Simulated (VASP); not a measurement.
# InP (Imm2) in VASP: relaxation of the atoms with PBEsol

Aim: the relaxation of the atoms of InP with PBEsol.

Program: VASP 6.6.1. These are calculated values, not measurements. Logs are shortened: lines on timing, memory, paths and dates and some standing lists are left out, and cuts for length are marked.

### 1 The cell of the first run

Symmetry: Imm2, No. 44, orthorhombic system. The conventional cell has a = 4.147 Å, b = 4.199 Å, c = 5.864 Å, α = 90.00°, β = 90.00°, γ = 90.00°. Within 3.4 Å of In (site symmetry mm2) lie 4 P at 2.54 to 2.56 Å. Within 3.4 Å of P (site symmetry mm2) lie 4 In at 2.54 to 2.56 Å.

### 2 Relaxation of the atoms, PBEsol (strained cell)

INCAR reads:

```
SYSTEM = InP
PREC = Accurate ; ENCUT = 450
EDIFF = 1E-7 ; ISMEAR = 0
SIGMA = 0.02 ; LREAL = .FALSE.
LASPH = .TRUE. ; NELM = 120
ALGO = Normal ; ISIF = 2
LWAVE = .FALSE. ; LCHARG = .FALSE.
GGA = PS ; IBRION = 2
NSW = 60 ; EDIFFG = -0.002
GGA_COMPAT = .FALSE. ; NELMIN = 4
```

KPOINTS reads:

```
regular mesh
0
G
  10 10 10
  0 0 0
```

POSCAR reads:

```
InP
1.0
    0.0183714973      2.9504624677      2.9320909704
    2.9504624677      0.0183714973      2.9320909704
    2.9688339650      2.9688339650      0.0000000000
In P
1 1
Direct
    0.0000000000      0.0000000000      0.0000000000
    0.2500000000      0.2500000000      0.2500000000
```

Potentials or basis: VASP PAW PBE potentials, release 64 (In_d, P).

Command:

```bash
$ cat potpaw_PBE.64/In_d/POTCAR potpaw_PBE.64/P/POTCAR > POTCAR
$ mpirun -np 1 vasp_std > vasp.out
```

OUTCAR:

```text
SYSTEM = InP
   PREC = Accurate
   ENCUT = 450
   EDIFF = 1E-7
   ISMEAR = 0
   LREAL = .FALSE.
   LASPH = .TRUE.
   NELM = 120
   ISIF = 2
   GGA = PS
   IBRION = 2
   NSW = 60
   EDIFFG = -0.002
   NELMIN = 4

 ion  position               nearest neighbor table
   1  0.000  0.000  0.000-   2 2.54   2 2.54   2 2.56   2 2.56
   2  0.250  0.250  0.250-   1 2.54   1 2.54   1 2.56   1 2.56

  LATTYP: Found a body centered orthorhombic cell.
 ALAT       =     4.1466028165
 B/A-ratio  =     1.0125313283
 C/A-ratio  =     1.4142135624

  Lattice vectors:

 A1 = (   2.9504624677,   0.0183714973,  -2.9320909704)
 A2 = (  -2.9504624677,  -0.0183714973,  -2.9320909704)
 A3 = (   0.0183714973,   2.9504624677,   2.9320909704)

Analysis of symmetry for initial positions (statically):
=====================================================================
 Subroutine PRICEL returns:
 Original cell was already a primitive cell.

 Routine SETGRP: Setting up the symmetry group for a
 body centered orthorhombic supercell.

 Subroutine GETGRP returns: Found  4 space group operations
 (whereof  4 operations were pure point group operations)
 out of a pool of  8 trial point group operations.

The static configuration has the point symmetry C_2v.

Analysis of symmetry for dynamics (positions and initial velocities):
=====================================================================
 Subroutine PRICEL returns:
 Original cell was already a primitive cell.

 Routine SETGRP: Setting up the symmetry group for a
 body centered orthorhombic supercell.

 Subroutine GETGRP returns: Found  4 space group operations
 (whereof  4 operations were pure point group operations)
 out of a pool of  8 trial point group operations.

The dynamic configuration has the point symmetry C_2v.

 Subroutine INISYM returns: Found  4 space group operations
 (whereof  4 operations are pure point group operations),
 and found     1 'primitive' translations

----------------------------------------------------------------------------------------

                                     Primitive cell

  volume of cell :      51.0471

  direct lattice vectors                    reciprocal lattice vectors
     0.018371497  2.950462468  2.932090970    -0.170526769  0.170526769  0.170526769
     2.950462468  0.018371497  2.932090970     0.170526769 -0.170526769  0.170526769
     2.968833965  2.968833965  0.000000000     0.168416289  0.168416289 -0.170526769

  length of vectors
     4.159654282  4.159654282  4.198565258     0.295361028  0.295361028  0.292929125

  position of ions in fractional coordinates (direct lattice)
     0.000000000  0.000000000  0.000000000
     0.250000000  0.250000000  0.250000000

  ion indices of the primitive-cell ions
   primitive index   ion index
                 1           1
                 2           2

----------------------------------------------------------------------------------------

 KPOINTS: regular mesh

Automatic generation of k-mesh.
 Grid dimensions read from file:
 generate k-points for:   10   10   10

 Generating k-lattice:

  Cartesian coordinates                     Fractional coordinates (reciprocal lattice)
    -0.017052677  0.017052677  0.017052677     0.100000000 -0.000000000  0.000000000
     0.017052677 -0.017052677  0.017052677    -0.000000000  0.100000000  0.000000000
     0.016841629  0.016841629 -0.017052677    -0.000000000 -0.000000000  0.100000000

  Length of vectors
     0.029536103  0.029536103  0.029292912

  Shift w.r.t. Gamma in fractional coordinates (k-lattice)
     0.000000000  0.000000000  0.000000000

 Subroutine IBZKPT returns following result:
 ===========================================

 Found    171 irreducible k-points:

 Following reciprocal coordinates:
            Coordinates               Weight
  0.000000  0.000000  0.000000      1.000000
  0.100000  0.000000  0.000000      4.000000
  0.200000  0.000000  0.000000      4.000000
  0.300000  0.000000  0.000000      4.000000
  0.400000  0.000000  0.000000      4.000000
  0.500000  0.000000  0.000000      2.000000
[... 16 lines left out ...]
  0.300000  0.300000  0.000000      2.000000
  0.400000  0.300000  0.000000      4.000000
 [... further k-points ...]
   k-points           NKPTS =    171   k-points in BZ     NKDIM =    171   number of bands    NBANDS=     13
   number of dos      NEDOS =    301   number of ions     NIONS =      2
   total plane-waves  NPLWV =  27000
   dimension x,y,z NGX =    30 NGY =   30 NGZ =   30
   dimension x,y,z NGXF=    60 NGYF=   60 NGZF=   60
   ions per type =               1   1
   NGX,Y,Z   is equivalent  to a cutoff of  11.99, 11.99, 11.88 a.u.
   NGXF,Y,Z  is equivalent  to a cutoff of  23.98, 23.98, 23.76 a.u.
 SYSTEM =  InP
   PREC   = accura    normal or accurate (medium, high low for compatibility)
   ISTART =      0    job   : 0-new  1-cont  2-samecut
   ICHARG =      2    charge: 1-file 2-atom 10-const
   ISPIN  =      1    spin polarized calculation?
   LNONCOLLINEAR =      F non collinear calculations
   LSORBIT =      F    spin-orbit coupling
   LASPH  =      T    aspherical Exc in radial PAW
   ENCUT  =  450.0 eV  33.07 Ry    5.75 a.u.   7.19  7.19  7.26*2*pi/ulx,y,z
   NELM   =    120;   NELMIN=  4; NELMDL= -5     # of ELM steps
   EDIFF  = 0.1E-06   stopping-criterion for ELM
   LREAL  =      F    real-space projection
   EDIFFG = -.2E-02   stopping-criterion for IOM
   NSW    =     60    number of steps for IOM
   IBRION =      2    ionic relax: 0-MD 1-quasi-New 2-CG
   NFREE  =      1    steps in history (QN), initial steepest desc. (CG)
   ISIF   =      2    stress and relaxation
   ISYM   =      2    0-nonsym 1-usesym 2-fastsym
   POTIM  = 0.5000    time-step for ionic-motion
   TEBEG  =    0.0;   TEEND  =   0.0 temperature during run
   PSTRESS=    0.0 pullay stress
   NELECT =      18.0000    total number of electrons
   NUPDOWN=      -1.0000    fix difference up-down
   EMIN   =  10.00;   EMAX   =-10.00  energy-range for DOS
   EFERMI =   0.00;   METHOD = LEGACY
   ISMEAR =     0;   SIGMA  =   0.02  broadening in eV -4-tet -1-fermi 0-gaus
   EFERMI_NEDOS =   21; number of points for ismear=-14 and -15
   IALGO  =     38    algorithm
   IMIX   =      4    mixing-type and parameters
     AMIX     =   0.40;   BMIX     =  1.00
     AMIX_MAG =   1.60;   BMIX_MAG =  1.00
  volume/ion in A,a.u.               =      25.52       172.24
  Fermi-wavevector in a.u.,A,eV,Ry     =   1.156579  2.185618 18.200182  1.337676
  Thomas-Fermi vector in A             =   2.293198
   LORBIT       =      0    0 simple, 1 ext, 2 COOP (PROOUT), +10 PAW based schemes
   GGA     = PS    functional components
   LHFCALC =     F    Hartree Fock is set to
   AEXX    =    0.0000 exact exchange contribution
   IVDW    =     0    specifies the selected vdW correction
   LEPSILON=     F    determine dielectric tensor
   LRPA    =     F    only Hartree local field effects (RPA)
 conjugate gradient relaxation of ions
 non-spin polarized calculation
 Gauss-broadening in eV      SIGMA  =   0.02
  energy-cutoff  :      450.00
  volume of cell :       51.05
 maximum number of plane-waves:      1119
 NGX is ok and might be reduce to    30
   NGX = 15   NGY = 15   NGZ = 15

--------------------------------------- Ionic step        1  -------------------------------------------

 number of electron      18.0000002 magnetization

 Free energy of the ion-electron system (eV)
  ---------------------------------------------------
  ext. energy  EPLUGINS =         0.00000000
  ---------------------------------------------------
  free energy    TOTEN  =        -9.15476667 eV

  energy without entropy =       -9.15476667  energy(sigma->0) =       -9.15476667

------------------------ aborting loop because EDIFF is reached ----------------------------------------

  FORCE on cell =-STRESS in cart. coord.  units (eV):
  Direction    XX          YY          ZZ          XY          YZ          ZX
  --------------------------------------------------------------------------------------
  -------------------------------------------------------------------------------------
  Total       -0.1248551     -0.1248551     -0.0435183     -0.2650570      0.0000000      0.0000000
  in kB       -3.9187353     -3.9187353     -1.3658772     -8.3191519      0.0000000      0.0000000
  external PRESSURE =      -3.0677826 kB  Pullay stress =       0.0000000 kB
[... 57 lines left out ...]
  energy  without entropy=       -9.1553150053  energy(sigma->0) =       -9.15531501

--------------------------------------- Ionic step        3  -------------------------------------------

 number of electron      18.0000001 magnetization

 Free energy of the ion-electron system (eV)
  ---------------------------------------------------
  ext. energy  EPLUGINS =         0.00000000
  ---------------------------------------------------
  free energy    TOTEN  =        -9.15535369 eV

  energy without entropy =       -9.15535369  energy(sigma->0) =       -9.15535369

 E-fermi :   5.1243     XC(G=0):  -9.4175

 val. band max:        4.9682999919   @ k =   0.0000   0.0000   0.0000
 cond. band min:       5.4752465169   @ k =   0.0000   0.0000   0.0000
 fundamental gap:      0.5069465250
 Fermi energy:         5.1243114307

 k-point     1 :       0.0000    0.0000    0.0000
  band No.  band energies     occupation
      1      -9.1835      2.00000
      2      -9.1827      2.00000
      3      -9.1806      2.00000
      4      -9.0350      2.00000
      5      -9.0343      2.00000
      6      -6.5133      2.00000
      7       4.8893      2.00000
      8       4.9558      2.00000
      9       4.9683      2.00000
     10       5.4752      0.00000
     11       8.8935      0.00000
     12       8.9523      0.00000
     13       9.0254      0.00000
[... 353 lines left out ...]
 k-point    24 :       0.4000    0.3000    0.0000
  band No.  band energies     occupation
      1      -9.3266      2.00000
      2      -9.1102      2.00000
      3      -9.1035      2.00000
      4      -9.0700      2.00000
      5      -9.0079      2.00000
      6      -4.8506      2.00000
      7       0.2146      2.00000
      8       2.7922      2.00000
      9       2.9468      2.00000
     10       7.0128      0.00000
     11       7.9187      0.00000
     12      11.6761      0.00000
     13      12.3196      0.00000

 [... further k-points ...]

------------------------ aborting loop because EDIFF is reached ----------------------------------------

  FORCE on cell =-STRESS in cart. coord.  units (eV):
  Direction    XX          YY          ZZ          XY          YZ          ZX
  --------------------------------------------------------------------------------------
  -------------------------------------------------------------------------------------
  Total       -0.1288872     -0.1288872     -0.0476275     -0.1707775      0.0000000      0.0000000
  in kB       -4.0452886     -4.0452886     -1.4948510     -5.3600703      0.0000000      0.0000000
  external PRESSURE =      -3.1951428 kB  Pullay stress =       0.0000000 kB
[... 17 lines left out ...]
  FREE ENERGIE OF THE ION-ELECTRON SYSTEM (eV)
  ---------------------------------------------------
  free  energy   TOTEN  =        -9.1553536907 eV

  energy  without entropy=       -9.1553536907  energy(sigma->0) =       -9.15535369

 reached required accuracy - stopping structural energy minimisation
```

Run time: 5.9 min. Hardware: 1 thread of Intel Xeon 8259CL, shared host; peak memory 0.24 GiB.

What came out:

```
Free energy               : -9.1554 eV
Energy gained by relaxing : 0.3 meV/atom
Ionic steps               : 3
Pressure after relaxing   : -0.3 GPa
Band gap on the k mesh    : 0.51 eV
```

Step by step:
```tsv
step	energy change (eV)	largest force (eV/Å)	pressure (GPa)
1	0.0000	0.0952	-0.31
2	-0.0005	0.0242	-0.32
3	-0.0006	0.0003	-0.32
```

Final structure:
```
CELL_PARAMETERS angstrom
0.01837 2.95046 2.93209
2.95046 0.01837 2.93209
2.96883 2.96883 0.00000
ATOMIC_POSITIONS crystal
In 0.00105 0.00105 0.99895
P 0.24895 0.24895 0.25105
```

Caveat: the cell differs from its parent crystal (strained cell); semilocal functionals underestimate gaps, and a narrow one can read as zero; the PAW data sets were made with another functional, which shifts forces and pressure a little; spin-orbit coupling is left out, which moves the levels of the heavy elements.
